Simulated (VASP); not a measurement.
# H5NO (P2_12_12_1) in VASP: settings compared

Aim: see how the results for H5NO move with the level of theory and the settings. Levels: PBEsol, r2SCAN. Tasks: electric field gradients.

All numbers are computed with VASP 6.6.1; they aren't measurements. Logs are shortened: lines on timing, memory, paths and dates and some standing lists are left out, and cuts for length are marked.

## Step 1: The cell of the first run

It takes space group P2_12_12_1 (No. 19, orthorhombic). Conventional cell: a = 5.085 Å, b = 6.196 Å, c = 7.835 Å, α = 90.00°, β = 90.00°, γ = 90.00°. Within 1.4 Å of H (site symmetry 1) lie 1 O at 1.02 Å. H (site symmetry 1) has 1 O at 0.98 Å within 1.3 Å. Within 1.4 Å of H (site symmetry 1) lie 1 N at 1.03 Å. Within 1.4 Å of H (site symmetry 1) lie 1 N at 1.03 Å. Within 1.4 Å of H (site symmetry 1) lie 1 N at 1.03 Å. Within 1.4 Å of N (site symmetry 1) lie 3 H at 1.03 Å. Within 1.3 Å of O (site symmetry 1) lie 2 H at 0.98 to 1.02 Å.

## Step 2: Electric field gradients, PBEsol

The input, INCAR:

```
SYSTEM = H5NO
ALGO = Normal
EDIFF = 1E-8
ENCUT = 520
GGA = PS
ISIF = 2
ISMEAR = -1
LASPH = .TRUE.
LCHARG = .FALSE.
LEFG = .TRUE.
LREAL = Auto
LWAVE = .FALSE.
NBANDS = 52
NELM = 80
PREC = Accurate
SIGMA = 0.02
```

The input, KPOINTS:

```
k-points
0
G
  4 4 3
  0 0 0
```

The input, POSCAR:

```
H5NO
1.0
    5.0854110000      0.0000000000      0.0000000000
    0.0000000000      6.1959920000      0.0000000000
    0.0000000000      0.0000000000      7.8345340000
H N O
20 4 4
Direct
    0.7508360000      0.7157120000      0.3616810000
    0.7425410000      0.6990540000      0.5635720000
    0.4205520000      0.4230320000      0.3742950000
    0.7599960000      0.3038160000      0.5939560000
    0.0961920000      0.4218740000      0.3760640000
    0.7491640000      0.2842880000      0.8616810000
    0.7574590000      0.3009460000      0.0635720000
    0.4038080000      0.5781260000      0.8760640000
    0.7400040000      0.6961840000      0.0939560000
    0.0794480000      0.5769680000      0.8742950000
    0.2425410000      0.8009460000      0.4364280000
    0.2508360000      0.7842880000      0.6383190000
    0.9205520000      0.0769680000      0.6257050000
    0.2599960000      0.1961840000      0.4060440000
    0.5961920000      0.0781260000      0.6239360000
    0.2491640000      0.2157120000      0.1383190000
    0.2574590000      0.1990540000      0.9364280000
    0.5794480000      0.9230320000      0.1257050000
    0.9038080000      0.9218740000      0.1239360000
    0.2400040000      0.8038160000      0.9060440000
    0.7417360000      0.8363700000      0.1637560000
    0.7582640000      0.1636300000      0.6637560000
    0.2417360000      0.6636300000      0.8362440000
    0.2582640000      0.3363700000      0.3362440000
    0.7620990000      0.6100670000      0.4615740000
    0.7379010000      0.3899330000      0.9615740000
    0.2620990000      0.8899330000      0.5384260000
    0.2379010000      0.1100670000      0.0384260000
```

Potentials or basis: VASP PAW PBE potentials, release 64 (H, N, O).

Launch:

```sh
> cat potpaw_PBE.64/H/POTCAR potpaw_PBE.64/N/POTCAR potpaw_PBE.64/O/POTCAR > POTCAR
> mpirun -np 1 vasp_std > vasp.out
```

OUTCAR:

```text
SYSTEM = H5NO
   EDIFF = 1E-8
   ENCUT = 520
   GGA = PS
   ISIF = 2
   ISMEAR = -1
   LASPH = .TRUE.
   LREAL = Auto
   NELM = 80
   PREC = Accurate

 ion  position               nearest neighbor table
   1  0.751  0.716  0.362-  25 1.02
   2  0.743  0.699  0.564-  25 0.98
   3  0.421  0.423  0.374-  24 1.03
   4  0.760  0.304  0.594-  22 1.03
   5  0.096  0.422  0.376-  24 1.03
   6  0.749  0.284  0.862-  26 1.02
[... 12 lines left out ...]
  19  0.904  0.922  0.124-  21 1.03
  20  0.240  0.804  0.906-  23 1.03
  21  0.742  0.836  0.164-   9 1.03  19 1.03  18 1.03
  22  0.758  0.164  0.664-   4 1.03  15 1.03  13 1.03
  23  0.242  0.664  0.836-  20 1.03   8 1.03  10 1.03
  24  0.258  0.336  0.336-  14 1.03   5 1.03   3 1.03
  25  0.762  0.610  0.462-   2 0.98   1 1.02
  26  0.738  0.390  0.962-   7 0.98   6 1.02
  27  0.262  0.890  0.538-  11 0.98  12 1.02
  28  0.238  0.110  0.038-  17 0.98  16 1.02

  LATTYP: Found a simple orthorhombic cell.
 ALAT       =     5.0854110000
 B/A-ratio  =     1.2183856919
 C/A-ratio  =     1.5405901313

  Lattice vectors:

 A1 = (   5.0854110000,   0.0000000000,   0.0000000000)
 A2 = (   0.0000000000,   6.1959920000,   0.0000000000)
 A3 = (   0.0000000000,   0.0000000000,   7.8345340000)

Analysis of symmetry for initial positions (statically):
=====================================================================
 Subroutine PRICEL returns:
 Original cell was already a primitive cell.

 Routine SETGRP: Setting up the symmetry group for a
 simple orthorhombic supercell.

 Subroutine GETGRP returns: Found  4 space group operations
 (whereof  1 operations were pure point group operations)
 out of a pool of  8 trial point group operations.

The static configuration has the point symmetry C_1 .
 The point group associated with its full space group is D_2 .

Analysis of symmetry for dynamics (positions and initial velocities):
=====================================================================
 Subroutine PRICEL returns:
 Original cell was already a primitive cell.

 Routine SETGRP: Setting up the symmetry group for a
 simple orthorhombic supercell.

 Subroutine GETGRP returns: Found  4 space group operations
 (whereof  1 operations were pure point group operations)
 out of a pool of  8 trial point group operations.

The dynamic configuration has the point symmetry C_1 .
 The point group associated with its full space group is D_2 .

 Subroutine INISYM returns: Found  4 space group operations
 (whereof  1 operations are pure point group operations),
 and found     1 'primitive' translations

----------------------------------------------------------------------------------------

                                     Primitive cell

  volume of cell :     246.8596

  direct lattice vectors                    reciprocal lattice vectors
     5.085411000  0.000000000  0.000000000     0.196640940  0.000000000  0.000000000
     0.000000000  6.195992000  0.000000000     0.000000000  0.161394656  0.000000000
     0.000000000  0.000000000  7.834534000     0.000000000  0.000000000  0.127640010

  length of vectors
     5.085411000  6.195992000  7.834534000     0.196640940  0.161394656  0.127640010

  position of ions in fractional coordinates (direct lattice)
     0.750836000  0.715712000  0.361681000
     0.742541000  0.699054000  0.563572000
     0.420552000  0.423032000  0.374295000
     0.759996000  0.303816000  0.593956000
     0.096192000  0.421874000  0.376064000
     0.749164000  0.284288000  0.861681000
[... 20 lines left out ...]
     0.262099000  0.889933000  0.538426000
     0.237901000  0.110067000  0.038426000

  ion indices of the primitive-cell ions
   primitive index   ion index
                 1           1
                 2           2
                 3           3
                 4           4
                 5           5
                 6           6
[... 20 lines left out ...]
                27          27
                28          28

[... 70 lines left out ...]
   ISIF   =      2    stress and relaxation
   ISYM   =      2    0-nonsym 1-usesym 2-fastsym
   POTIM  = 0.5000    time-step for ionic-motion
   TEBEG  =    0.0;   TEEND  =   0.0 temperature during run
   PSTRESS=    0.0 pullay stress
   NELECT =      64.0000    total number of electrons
   NUPDOWN=      -1.0000    fix difference up-down
   EMIN   =  10.00;   EMAX   =-10.00  energy-range for DOS
   EFERMI =   0.00;   METHOD = LEGACY
   ISMEAR =    -1;   SIGMA  =   0.02  broadening in eV -4-tet -1-fermi 0-gaus
   EFERMI_NEDOS =   21; number of points for ismear=-14 and -15
   IALGO  =     38    algorithm
   IMIX   =      4    mixing-type and parameters
     AMIX     =   0.40;   BMIX     =  1.00
     AMIX_MAG =   1.60;   BMIX_MAG =  1.00
  volume/ion in A,a.u.               =       8.82        59.50
  Fermi-wavevector in a.u.,A,eV,Ry     =   1.043882  1.972651 14.826131  1.089690
  Thomas-Fermi vector in A             =   2.178611
   LORBIT       =      0    0 simple, 1 ext, 2 COOP (PROOUT), +10 PAW based schemes
   GGA     = PS    functional components
   LHFCALC =     F    Hartree Fock is set to
   AEXX    =    0.0000 exact exchange contribution
   IVDW    =     0    specifies the selected vdW correction
   LEPSILON=     F    determine dielectric tensor
   LRPA    =     F    only Hartree local field effects (RPA)
 non-spin polarized calculation
  energy-cutoff  :      520.00
  volume of cell :      246.86
 maximum number of plane-waves:      6691
 NGX is ok and might be reduce to    40
   NGX = 19   NGY = 23   NGZ = 29

 number of electron      63.9999999 magnetization

 Free energy of the ion-electron system (eV)
  ---------------------------------------------------
  ext. energy  EPLUGINS =         0.00000000
  ---------------------------------------------------
  free energy    TOTEN  =      -139.36625271 eV

  energy without entropy =     -139.36625271  energy(sigma->0) =     -139.36625271

 E-fermi :  -2.5361     XC(G=0):  -7.2677

 val. band max:       -2.9809277929   @ k =   0.2500   0.2500   0.0000
 cond. band min:       1.4607716793   @ k =   0.0000   0.0000   0.0000
 fundamental gap:      4.4416994721
 Fermi energy:        -2.5361316383

 k-point     1 :       0.0000    0.0000    0.0000
  band No.  band energies     occupation
      1     -21.3532      2.00000
      2     -21.2995      2.00000
      3     -21.0579      2.00000
      4     -21.0493      2.00000
      5     -17.7908      2.00000
      6     -17.7678      2.00000
[... 835 lines left out ...]
     43       7.1528      0.00000
     44       7.1528      0.00000
 [bands above 44 left out]

------------------------ aborting loop because EDIFF is reached ----------------------------------------

  FORCE on cell =-STRESS in cart. coord.  units (eV):
  Direction    XX          YY          ZZ          XY          YZ          ZX
  --------------------------------------------------------------------------------------
  -------------------------------------------------------------------------------------
  Total       -0.4552523     -0.6853867     -1.0829960      0.0000000      0.0000000      0.0000000
  in kB       -2.9546949     -4.4483218     -7.0289000      0.0000000      0.0000000      0.0000000
  external PRESSURE =      -4.8106389 kB  Pullay stress =       0.0000000 kB

 VOLUME and BASIS-vectors are now :
 -----------------------------------------------------------------------------
  energy-cutoff  :      520.00
  volume of cell :      246.86
      direct lattice vectors                 reciprocal lattice vectors
     5.085411000  0.000000000  0.000000000     0.196640940  0.000000000  0.000000000
     0.000000000  6.195992000  0.000000000     0.000000000  0.161394656  0.000000000
     0.000000000  0.000000000  7.834534000     0.000000000  0.000000000  0.127640010

 POSITION                                       TOTAL-FORCE (eV/Angst)
 -----------------------------------------------------------------------------------
      3.81831      4.43455      2.83360        -0.010918      0.088932     -0.257340
      3.77613      4.33133      4.41532        -0.017948     -0.046138     -0.080152
      2.13868      2.62110      2.93243         0.133569      0.070008     -0.007112
      3.86489      1.88244      4.65337         0.000653      0.122334     -0.210326
      0.48918      2.61393      2.94629        -0.133638      0.081501      0.021826
      3.80981      1.76145      6.75087         0.010918     -0.088932     -0.257340
[... 20 lines left out ...]
      1.33288      5.51402      4.21832         0.011268      0.186097     -0.017990
      1.20982      0.68197      0.30105        -0.011268     -0.186097     -0.017990
 -----------------------------------------------------------------------------------
    total drift:                               -0.000000     -0.000000     -0.000000

  FREE ENERGIE OF THE ION-ELECTRON SYSTEM (eV)
  ---------------------------------------------------
  free  energy   TOTEN  =      -139.3662527121 eV

  energy  without entropy=     -139.3662527120  energy(sigma->0) =     -139.36625271

 Electric field gradients (V/A^2)
---------------------------------------------------------------------
 ion       V_xx      V_yy      V_zz      V_xy      V_xz      V_yz
---------------------------------------------------------------------
   1     -13.238     3.479     9.759    -1.631     1.306   -15.914
   2     -22.549    -0.744    23.293    -3.700    -5.203    27.870
   3      16.290    -1.635   -14.655    20.107    11.128     6.608
   4     -15.298    19.841    -4.544     0.355    -0.234   -22.986
   5      16.313    -2.022   -14.290   -19.856   -11.755     6.857
   6     -13.238     3.479     9.759    -1.631    -1.306    15.914
[... 20 lines left out ...]
  27    -127.130     8.737   118.394    17.327    11.675    23.813
  28    -127.130     8.737   118.394    17.327   -11.675   -23.813
---------------------------------------------------------------------

 Electric field gradients after diagonalization (V/A^2)
 (convention: |V_zz| > |V_xx| > |V_yy|)
----------------------------------------------------------------------
 ion       V_xx      V_yy      V_zz     asymmetry (V_yy - V_xx)/ V_zz
----------------------------------------------------------------------
   1     -13.402    -9.553    22.955       0.168
   2     -23.190   -19.064    42.254       0.098
   3     -18.244   -14.617    32.862       0.110
   4     -18.370   -15.301    33.672       0.091
   5     -18.287   -14.645    32.932       0.111
   6     -13.402    -9.553    22.955       0.168
[... 20 lines left out ...]
  27     124.238     5.372  -129.610       0.917
  28     124.238     5.372  -129.610       0.917
----------------------------------------------------------------------

           NMR quadrupolar parameters

 Cq : quadrupolar parameter    Cq=e*Q*V_zz/h
 eta: asymmetry parameters     (V_yy - V_xx)/ V_zz
 Q  : nuclear electric quadrupole moment in mb (millibarn)
----------------------------------------------------------------------
 ion       Cq(MHz)       eta       Q (mb)
----------------------------------------------------------------------
   1       0.056       0.168       1.000
   2       0.102       0.098       1.000
   3       0.079       0.110       1.000
   4       0.081       0.091       1.000
   5       0.080       0.111       1.000
   6       0.056       0.168       1.000
[... 20 lines left out ...]
  27      -0.313       0.917       1.000
  28      -0.313       0.917       1.000
----------------------------------------------------------------------
```

It took 14 min on 1 thread of Oxide Virtual Turin-like, shared host; peak memory 0.37 GiB.

What came out:

```yaml
Free_energy: -139.3663 eV
Pressure: -0.5 GPa
Largest_force: 0.272 eV/Å
Band_gap_on_the_k_mesh: 4.44 eV (least direct gap 4.46 eV)
Largest_electric_field_gradient_by_atom: H +23.0, +42.3, +32.9, +33.7 (each value once); N -61.5; O -129.6 V/Å²
```

Forces in eV/Å, atoms in the order of the input:
```
H   -0.011  0.089 -0.257
H   -0.018 -0.046 -0.080
H    0.134  0.070 -0.007
H    0.001  0.122 -0.210
H   -0.134  0.082  0.022
H    0.011 -0.089 -0.257
H    0.018  0.046 -0.080
H    0.134 -0.082  0.022
H   -0.001 -0.122 -0.210
H   -0.134 -0.070 -0.007
H   -0.018  0.046  0.080
H   -0.011 -0.089  0.257
H    0.134 -0.070  0.007
H    0.001 -0.122  0.210
H   -0.134 -0.082 -0.022
H    0.011  0.089  0.257
H    0.018 -0.046  0.080
H   -0.134  0.070  0.007
H    0.134  0.082 -0.022
H   -0.001  0.122  0.210
N    0.001 -0.122  0.193
N   -0.001  0.122  0.193
N    0.001  0.122 -0.193
N   -0.001 -0.122 -0.193
O    0.011 -0.186  0.018
O   -0.011  0.186  0.018
O    0.011  0.186 -0.018
O   -0.011 -0.186 -0.018
```

Electric field gradients, principal values (V/Å²):
```tsv
atom	least	middle	greatest (by size)
1 H	-9.553	-13.402	22.955
2 H	-19.064	-23.190	42.254
3 H	-14.617	-18.244	32.862
4 H	-15.301	-18.370	33.672
5 H	-14.645	-18.287	32.932
6 H	-9.553	-13.402	22.955
7 H	-19.064	-23.190	42.254
8 H	-14.645	-18.287	32.932
9 H	-15.301	-18.370	33.672
10 H	-14.617	-18.244	32.862
11 H	-19.064	-23.190	42.254
12 H	-9.553	-13.402	22.955
13 H	-14.617	-18.244	32.862
14 H	-15.301	-18.370	33.672
15 H	-14.645	-18.287	32.932
16 H	-9.553	-13.402	22.955
17 H	-19.064	-23.190	42.254
18 H	-14.617	-18.244	32.862
19 H	-14.645	-18.287	32.932
20 H	-15.301	-18.370	33.672
21 N	29.982	31.480	-61.461
22 N	29.982	31.480	-61.461
23 N	29.982	31.480	-61.461
24 N	29.982	31.480	-61.461
25 O	5.372	124.238	-129.610
26 O	5.372	124.238	-129.610
27 O	5.372	124.238	-129.610
28 O	5.372	124.238	-129.610
```

Caveat: this functional lacks dispersion, which holds the molecules together, so the pressure and a relaxed volume are unreliable; without QUAD_EFG the Cq values of the log hold for a quadrupole moment of 1 mb, not for the nuclei; the PAW data sets were made with another functional, which shifts forces and pressure a little.

(Continued in part 2 of 2.)
